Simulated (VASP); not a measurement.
Wanted: the native input for a VASP 6.6.1 run.

* Task: relaxation of cell and atoms
* Functional: PBE
* Potentials or basis: VASP PAW PBE potentials, release 64 (Te, Mo_sv)
* Cutoff: 600 eV
* k mesh: 4 × 4 × 4
* Occupations: gaussian, width 0.1 eV
* Spin: no spin polarisation
* Dipole correction: no
* Further INCAR settings: ALGO = Normal; EDIFF = 1e-06; IBRION = 2; EDIFFG = -0.04; NSW = 90; ISIF = 3

The structure of Te2Mo lies in POSCAR:

```
Te2Mo
1.0
    5.9531711000      0.0000000000      0.0000000000
    0.0000000000      5.9531711000      0.0000000000
    0.0000000000      0.0000000000      5.6690731200
Te Mo
4 2
Direct
    0.3018406400      0.0000000000      0.0000000000
    0.6981593600      0.0000000000      0.0000000000
    0.0000000000      0.6981593600      0.0000000000
    0.0000000000      0.3018406400      0.0000000000
    0.5000000000      0.5000000000      0.2863953300
    0.5000000000      0.5000000000      0.7136046700
```

The cell was generated, and may not be a known phase.

One way to write it, as run:

INCAR

```
SYSTEM = Te2Mo
  PREC = Accurate
  ENCUT = 600
  EDIFF = 1E-6
  ISMEAR = 0
  SIGMA = 0.1
  LREAL = .FALSE.
  LASPH = .TRUE.
  NELM = 80
  ALGO = Normal
  ISIF = 3
  LWAVE = .FALSE.
  LCHARG = .FALSE.
  GGA = PE
  IBRION = 2
  NSW = 90
  EDIFFG = -0.04
```

KPOINTS

```
regular mesh
0
G
  4 4 4
  0 0 0
```

Potentials or basis: VASP PAW PBE potentials, release 64 (Te, Mo_sv).

The run is started by

```console
$ cat potpaw_PBE.64/Te/POTCAR potpaw_PBE.64/Mo_sv/POTCAR > POTCAR
$ mpirun -np 1 vasp_std > vasp.out
```

Results of the run:

The relaxed volume is 39.62 Å³/atom. The relaxed cell is a = 7.027 Å, b = 7.027 Å, c = 4.814 Å, α = 90.00°, β = 90.00°, γ = 90.00° and the space group after relaxing (to 0.1 Å) is P4/mmm (No. 123). The pressure after relaxing is 0.1 GPa. The largest force after relaxing is 0.034 eV/Å and the band gap on the k mesh is zero (bands 26 and 27 overlap by 0.63 eV).

Caveat: the volume moved by over 15 % at a fixed basis, so the end points are rough; atoms lie so close that the PAW spheres overlap strongly, which falsifies energies and pressures; spin-orbit coupling is left out, which moves the levels of the heavy elements.

Run time: 15 min on 1 thread of Intel(R) Xeon(R) 6975P-C (Granite Rapids) (shared host), peak memory 0.41 GiB.
